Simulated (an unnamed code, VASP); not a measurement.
One calculation of MoSe2, two programs

Contents of INCAR:

```
SYSTEM = MoSe2
ALGO = Normal ; EDIFF = 1E-6
ENCUT = 500 ; GGA = PS
GGA_COMPAT = .False. ; ISIF = 2
ISMEAR = 0 ; ISPIN = 2
LASPH = .True. ; LCHARG = .False.
LDAU = .True. ; LDAUJ = 0 0
LDAUL = 2 -1 ; LDAUPRINT = 1
LDAUTYPE = 2 ; LDAUU = 4.5 0
LMAXMIX = 4 ; LORBIT = 11
LREAL = .False. ; LWAVE = .False.
MAGMOM = 2 2 0 0 0 0 ; NBANDS = 39
NELM = 200 ; PREC = Accurate
SIGMA = 0.05
```

KPOINTS

```
k-points
0
Gamma
  8 8 2
  0 0 0
```

File POSCAR:

```
MoSe2
1.0
    3.2879995700      0.0000000000      0.0000000000
   -1.6439997900      2.8474911600      0.0000000000
    0.0000000000      0.0000000000     12.9000009200
Mo Se
2 4
Direct
    0.3333333333      0.6666666667      0.2500000000
    0.6666666667      0.3333333333      0.7500000000
    0.3333333333      0.6666666667      0.6250000000
    0.6666666667      0.3333333333      0.1250000000
    0.3333333333      0.6666666667      0.8750000000
    0.6666666667      0.3333333333      0.3750000000
```

Input for the unnamed code:

```yaml
crystal:
  lattice:
    - [3.28799957, 0.0, 0.0]
    - [-1.64399979, 2.84749116, 0.0]
    - [0.0, 0.0, 12.90000092]
  atoms:
    - { symbol: Mo, position: [0.3333333333, 0.6666666667, 0.25], spin: 2.0 }
    - { symbol: Mo, position: [0.6666666667, 0.3333333333, 0.75], spin: 2.0 }
    - { symbol: Se, position: [0.3333333333, 0.6666666667, 0.625] }
    - { symbol: Se, position: [0.6666666667, 0.3333333333, 0.125] }
    - { symbol: Se, position: [0.3333333333, 0.6666666667, 0.875] }
    - { symbol: Se, position: [0.6666666667, 0.3333333333, 0.375] }
basis:
  ecutwfc: 420
  ecutrho_ratio: 4
kpoints:
  mp_grid: { grid: [8, 8, 2] }
hamiltonian:
  xc: pbesol
  hubbard:
    sites: [{ site: 0, l: d, u_eff: 4.5 }, { site: 1, l: d, u_eff: 4.5 }]
scf:
  occupations: { method: gaussian, width: 0.05 }
output:
  forces: true
  stress: true
  eigenvalues: true
  populations: true
  hubbard: { sites: [{ site: 0, l: d }, { site: 1, l: d }] }
magnetization:
  spin_polarized: true
```

Alike in both runs: task single point; functional PBEsol; k mesh 8 × 8 × 2; occupations gaussian, width 0.05 eV; collinear spin; Hubbard terms Mo d U = 4.5 eV.

|  | VASP | unnamed code |
| --- | --- | --- |
| version | VASP 6.6.1 | unnamed code |
| potentials or method | VASP PAW PBE potentials, release 64 (Mo_sv, Se) | scalar-relativistic, plane waves, PAW |
| plane-wave cutoff (eV) | 500 | 420 |
| valence electrons in the cell | 52 | 92 |

```tsv
	VASP	unnamed code	unnamed code less VASP
gap on the k mesh at the Fermi level (eV)	0.93	0.97	+0.040
least direct gap on the mesh (eV)	1.59	1.46	-0.130
pressure (GPa)	5.8	2.9	-2.87
traceless stress, the component that is largest in VASP (GPa)	4.10	3.59	-0.514
rms of the force components (eV/Å)	0.535	0.356	-0.1794
net moment per atom (μB)	0.00	0.00	0.000
```

VASP's potentials were made for PBE, not for PBEsol. The programs project onto different local orbitals, so the same U acts differently, and such runs can settle in different states. Atom by atom the forces differ by 0.179 eV/Å (rms over components). VASP's potentials hold 52 valence electrons a cell and the unnamed code's 92, so a difference there can come from the potentials and not from the codes. The unnamed code's warnings: look outside group, seeded moment not kept.

Time and hardware:

|  | unnamed code | VASP |
| --- | --- | --- |
| wall time | 21 s | not given |
| run on | 4 threads | 1 core |
| processor | Intel Xeon 6975P-C (Granite Rapids) | virtual AMD Turin |
| launch command | `dft run input.yaml --threads 4 --pin off --max-ram 6144MiB --backend cpu --events-out ev --progress --plain --runs-dir out` | `mpirun -np 1 vasp_std > vasp.out` |

Each time is that of a single run on a host shared with other jobs, which can slow it. A run may also have computed things that aren't shown. The unnamed code was a development build. These times show the scale of the cost.
